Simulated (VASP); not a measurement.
# H18CO10 in VASP: single point with PBEsol

Aim: the single point of H18CO10 with PBEsol.

Everything below comes from runs of VASP 6.6.1. Logs are shortened: lines on timing, memory, paths and dates and some standing lists are left out, and cuts for length are marked.

**1. The cell of the first run**

The cell holds a disordered packing, 29 atoms: a = 7.370 Å, b = 7.370 Å, c = 7.370 Å, α = 90.00°, β = 90.00°, γ = 90.00°.

**2. Single point, PBEsol**

The input, INCAR:

```
SYSTEM = H18CO10
  ALGO = Normal
  EDIFF = 1E-6
  ENCUT = 520
  GGA = PS
  GGA_COMPAT = .FALSE.
  ISIF = 2
  ISMEAR = -1
  LASPH = .TRUE.
  LCHARG = .FALSE.
  LREAL = .FALSE.
  LWAVE = .FALSE.
  NBANDS = 61
  NELM = 120
  PREC = Accurate
  SIGMA = 0.05
```

The input, KPOINTS:

```
k-points
0
G
  1 1 1
  0 0 0
```

The input, POSCAR:

```
H18CO10
1.0
    7.3699740000      0.0000000000      0.0000000000
    0.0000000000      7.3699740000      0.0000000000
    0.0000000000      0.0000000000      7.3699740000
O H C
10 18 1
Direct
    1.0398001404      0.4355781988      0.3184814492
    0.7721601189      1.0917541907      0.7989173368
    0.5643846233      0.2672058273      0.4874237005
    0.5356599630      0.3114800676      0.9733412899
    0.9636397632      0.3346551833      0.6456196453
    0.2904623544      0.4482919478      0.6988084354
    0.3098518394      0.2080468669      0.2354553761
    0.7309523751      0.5590928815      0.8241955806
    1.0572357514      0.7547516450      0.6177226677
    1.2207370067      0.9242230705      0.4167178880
    0.9544809792      0.4248318922      0.2190645449
    0.9774932720      0.4167178880      0.4372878385
    0.8730695658      1.1841561449      0.7632862748
    0.8286325026      0.9718623159      0.8032592788
    0.4763110426      0.2174498852      0.3925794039
    0.6049953501      0.1529177715      0.5506668002
    0.5897578472      0.2004620369      0.9255799274
    0.4412498606      0.2690104470      1.0612791850
    1.0833281094      0.3693635826      0.6996361181
    0.8800031045      0.4253339293      0.7057691113
    0.3785223666      0.3870705650      0.6159587537
    0.3606932670      0.4197979532      0.8199214814
    0.2565952064      0.0874358580      0.2813985504
    0.2128908460      0.3017378352      0.2510863675
    0.6568408518      0.4712499664      0.8992840409
    0.6400293949      0.6109383832      0.7478588120
    1.1668019453      0.6748734799      0.6026344191
    0.9591214297      0.9669233569      0.5040180603
    1.0859332747      0.8938837505      0.5078308282
```

Potentials or basis: VASP PAW PBE potentials, release 64 (O, H, C).

Started as:

```bash
> cat potpaw_PBE.64/O/POTCAR potpaw_PBE.64/H/POTCAR potpaw_PBE.64/C/POTCAR > POTCAR
> mpirun -np 1 vasp_gam > vasp.out
```

OUTCAR:

```text
SYSTEM = H18CO10
   EDIFF = 1E-6
   ENCUT = 520
   GGA = PS
   ISIF = 2
   ISMEAR = -1
   LASPH = .TRUE.
   LREAL = .FALSE.
   NELM = 120
   PREC = Accurate

 ion  position               nearest neighbor table
   1  0.040  0.436  0.318-  11 0.97  12 1.00
   2  0.772  0.092  0.799-  14 0.98  13 1.04
   3  0.564  0.267  0.487-  16 1.01  15 1.02
   4  0.536  0.311  0.973-  17 0.98  18 1.00
   5  0.964  0.335  0.646-  19 1.00  20 1.01
   6  0.290  0.448  0.699-  21 1.00  22 1.05
   7  0.310  0.208  0.235-  24 1.00  23 1.03
   8  0.731  0.559  0.824-  26 0.95  25 1.01
   9  0.057  0.755  0.618-  27 1.01  29 1.32
  10  0.221  0.924  0.417-  29 1.22
  11  0.954  0.425  0.219-   1 0.97
  12  0.977  0.417  0.437-   1 1.00
  13  0.873  0.184  0.763-   2 1.04
  14  0.829  0.972  0.803-   2 0.98
  15  0.476  0.217  0.393-   3 1.02
[... 11 lines left out ...]
  27  0.167  0.675  0.603-   9 1.01
  28  0.959  0.967  0.504-  29 1.08
  29  0.086  0.894  0.508-  28 1.08  10 1.22   9 1.32

  LATTYP: Found a simple cubic cell.
 ALAT       =     7.3699740000

  Lattice vectors:

 A1 = (   7.3699740000,   0.0000000000,   0.0000000000)
 A2 = (   0.0000000000,   7.3699740000,   0.0000000000)
 A3 = (   0.0000000000,   0.0000000000,   7.3699740000)

Analysis of symmetry for initial positions (statically):
=====================================================================
 Subroutine PRICEL returns:
 Original cell was already a primitive cell.

 Routine SETGRP: Setting up the symmetry group for a
 simple cubic supercell.

 Subroutine GETGRP returns: Found  1 space group operations
 (whereof  1 operations were pure point group operations)
 out of a pool of 48 trial point group operations.

The static configuration has the point symmetry C_1 .

Analysis of symmetry for dynamics (positions and initial velocities):
=====================================================================
 Subroutine PRICEL returns:
 Original cell was already a primitive cell.

 Routine SETGRP: Setting up the symmetry group for a
 simple cubic supercell.

 Subroutine GETGRP returns: Found  1 space group operations
 (whereof  1 operations were pure point group operations)
 out of a pool of 48 trial point group operations.

The dynamic configuration has the point symmetry C_1 .

 Subroutine INISYM returns: Found  1 space group operations
 (whereof  1 operations are pure point group operations),
 and found     1 'primitive' translations

----------------------------------------------------------------------------------------
[... 129 lines left out ...]
   ISIF   =      2    stress and relaxation
   ISYM   =      2    0-nonsym 1-usesym 2-fastsym
   POTIM  = 0.5000    time-step for ionic-motion
   TEBEG  =    0.0;   TEEND  =   0.0 temperature during run
   PSTRESS=    0.0 pullay stress
   NELECT =      82.0000    total number of electrons
   NUPDOWN=      -1.0000    fix difference up-down
   EMIN   =  10.00;   EMAX   =-10.00  energy-range for DOS
   EFERMI =   0.00;   METHOD = LEGACY
   ISMEAR =    -1;   SIGMA  =   0.05  broadening in eV -4-tet -1-fermi 0-gaus
   EFERMI_NEDOS =   21; number of points for ismear=-14 and -15
   IALGO  =     38    algorithm
   IMIX   =      4    mixing-type and parameters
     AMIX     =   0.40;   BMIX     =  1.00
     AMIX_MAG =   1.60;   BMIX_MAG =  1.00
  volume/ion in A,a.u.               =      13.80        93.15
  Fermi-wavevector in a.u.,A,eV,Ry     =   0.965043  1.823668 12.671224  0.931309
  Thomas-Fermi vector in A             =   2.094726
   LORBIT       =      0    0 simple, 1 ext, 2 COOP (PROOUT), +10 PAW based schemes
   GGA     = PS    functional components
   LHFCALC =     F    Hartree Fock is set to
   AEXX    =    0.0000 exact exchange contribution
   IVDW    =     0    specifies the selected vdW correction
   LEPSILON=     F    determine dielectric tensor
   LRPA    =     F    only Hartree local field effects (RPA)
 non-spin polarized calculation
  energy-cutoff  :      520.00
  volume of cell :      400.31
 maximum number of plane-waves:      5414
 NGX is ok and might be reduce to    54

 number of electron      82.0000006 magnetization

 Free energy of the ion-electron system (eV)
  ---------------------------------------------------
  ext. energy  EPLUGINS =         0.00000000
  ---------------------------------------------------
  free energy    TOTEN  =      -149.20328428 eV

  energy without entropy =     -149.20328428  energy(sigma->0) =     -149.20328428

 E-fermi :  -3.0452     XC(G=0):  -5.6035

 val. band max:       -4.2700550209   @ k =   0.0000   0.0000   0.0000
 cond. band min:       0.5188151401   @ k =   0.0000   0.0000   0.0000
 fundamental gap:      4.7888701609
 Fermi energy:        -3.0452003202

 k-point     1 :       0.0000    0.0000    0.0000
  band No.  band energies     occupation
      1     -25.9487      2.00000
      2     -23.8220      2.00000
      3     -23.2256      2.00000
      4     -22.8121      2.00000
      5     -22.5397      2.00000
      6     -22.5190      2.00000
[... 45 lines left out ...]
     52       5.1457      0.00000
     53       5.2800      0.00000
 [bands above 53 left out]

------------------------ aborting loop because EDIFF is reached ----------------------------------------

  FORCE on cell =-STRESS in cart. coord.  units (eV):
  Direction    XX          YY          ZZ          XY          YZ          ZX
  --------------------------------------------------------------------------------------
  -------------------------------------------------------------------------------------
  Total       -0.2437244     -0.4117064     -0.8387669     -0.1048493     -0.1962054     -0.3047597
  in kB       -0.9754651     -1.6477843     -3.3570207     -0.4196412     -0.7852783     -1.2197484
  external PRESSURE =      -1.9934234 kB  Pullay stress =       0.0000000 kB

 VOLUME and BASIS-vectors are now :
 -----------------------------------------------------------------------------
  energy-cutoff  :      520.00
  volume of cell :      400.31
      direct lattice vectors                 reciprocal lattice vectors
     7.369974000  0.000000000  0.000000000     0.135685689  0.000000000  0.000000000
     0.000000000  7.369974000  0.000000000     0.000000000  0.135685689  0.000000000
     0.000000000  0.000000000  7.369974000     0.000000000  0.000000000  0.135685689

 POSITION                                       TOTAL-FORCE (eV/Angst)
 -----------------------------------------------------------------------------------
      0.29333      3.21020      2.34720         0.497927      0.316660     -0.581157
      5.69080      0.67623      5.88800         0.421364      0.032539     -0.061184
      4.15950      1.96930      3.59230        -0.464688     -1.574702      0.191755
      3.94780      2.29560      7.17350        -0.912694      0.343211      0.050526
      7.10200      2.46640      4.75820        -0.456647      0.425509      0.840272
      2.14070      3.30390      5.15020         1.451635     -0.231298      1.915319
[... 21 lines left out ...]
      7.06870      7.12620      3.71460        -0.604627      1.201629     -0.217876
      0.63333      6.58790      3.74270        -0.713376     -0.459502     -0.198120
 -----------------------------------------------------------------------------------
    total drift:                               -0.001793     -0.000105     -0.000678

  FREE ENERGIE OF THE ION-ELECTRON SYSTEM (eV)
  ---------------------------------------------------
  free  energy   TOTEN  =      -149.2032842817 eV

  energy  without entropy=     -149.2032842816  energy(sigma->0) =     -149.20328428
```

Wall time 63 s (1 thread of Intel Xeon 8481C, shared host); peak memory 0.41 GiB.

What came out:

* Free energy: -149.2033 eV
* Pressure: -0.2 GPa
* Largest force: 2.414 eV/Å

Forces on the atoms (eV/Å):
```
O    0.498  0.317 -0.581
O    0.421  0.033 -0.061
O   -0.465 -1.575  0.192
O   -0.913  0.343  0.051
O   -0.457  0.426  0.840
O    1.452 -0.231  1.915
O   -0.060 -0.769 -0.290
O    0.655 -0.518  0.673
O    1.300 -0.284 -0.375
O    0.258 -0.437  0.215
H   -0.404  0.092  0.116
H    0.032 -0.521 -0.012
H   -0.775 -0.728 -0.289
H   -0.109  0.114  0.183
H    0.323  0.809  0.242
H   -0.074  1.231 -0.133
H    0.693 -0.472 -0.533
H   -0.017  0.010  0.600
H    0.619 -0.050 -0.475
H   -0.428  0.158 -0.111
H    0.098 -0.191 -0.471
H   -0.883  0.327 -1.456
H    0.344  0.945 -0.225
H   -0.253  0.036  0.513
H    0.198  0.099  0.029
H   -0.571  0.511 -0.823
H   -0.167 -0.418  0.682
H   -0.605  1.202 -0.218
C   -0.713 -0.460 -0.198
```

Caveat: the k points lie up to 0.85 Å⁻¹ apart, too coarse for converged energies, forces and pressures; the atoms stand as in a frame of molecular dynamics; the PAW data sets were made with another functional, which shifts forces and pressure a little.
